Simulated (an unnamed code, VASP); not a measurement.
YN in VASP and in the unnamed code

INCAR

```
SYSTEM = YN
  ALGO = Normal
  EDIFF = 1E-6
  ENCUT = 600
  GGA = PE
  GGA_COMPAT = .False.
  ISIF = 2
  ISMEAR = -1
  ISPIN = 2
  LASPH = .True.
  LCHARG = .True.
  LELF = .True.
  LMAXMIX = 4
  LORBIT = 11
  LREAL = .False.
  LVHAR = .True.
  LWAVE = .False.
  MAGMOM = 1 0
  NBANDS = 19
  NELM = 200
  PREC = Accurate
  SIGMA = 0.1
```

File KPOINTS:

```
k-points
0
Gamma
  1 1 1
  0 0 0
```

The input POSCAR:

```
YN
1.0
    0.0000000000      2.4500000000      2.4500000000
    2.4500000000      0.0000000000      2.4500000000
    2.4500000000      2.4500000000      0.0000000000
Y N
1 1
Direct
    0.0091751000      0.0283928000     -0.0131583000
    0.4965661000      0.4968691000      0.5159321000
```

Input for the unnamed code:

```yaml
crystal:
  lattice:
    - [0, 2.45, 2.45]
    - [2.45, 0, 2.45]
    - [2.45, 2.45, 0]
  atoms:
    - { symbol: "Y", position: [0.0091751, 0.0283928, -0.0131583], spin: 1.0 }
    - { symbol: "N", position: [0.4965661, 0.4968691, 0.5159321] }
hamiltonian:
  xc: pbe
  pseudopotentials: { kind: paw, source: dft, level: accurate }
magnetization:
  spin_polarized: true
kpoints:
  mp_grid: { grid: [1, 1, 1], shift: [0, 0, 0] }
scf:
  occupations: { method: fermi_dirac }
```

Alike in both runs: task single point; functional PBE; k mesh 1 × 1 × 1; collinear spin.

|  | VASP | unnamed code |
| --- | --- | --- |
| version | VASP 6.6.1 | unnamed-code development build |
| potentials or method | VASP PAW PBE potentials, release 64 (Y_sv, N) | PAW hard accurate, scalar-relativistic |
| plane-wave cutoff (eV) | 600 | 900 |
| occupations | fermi-dirac, width 0.1 eV | fermi-dirac |

The unnamed code gave:

* net moment per atom (μB): 0.01
* size of the moment on the site where the two differ most (μB): 0.58

Question: Estimate VASP's values.

Answer: net moment per atom (μB): 0.00; size of the moment on the site where the two differ most (μB): 0.00.

Site moments also hang on the region over which each program counts them. The unnamed code's warnings: seeded moment not kept, stability check not made.

The k mesh is coarse, so the values compare programs but aren't converged.
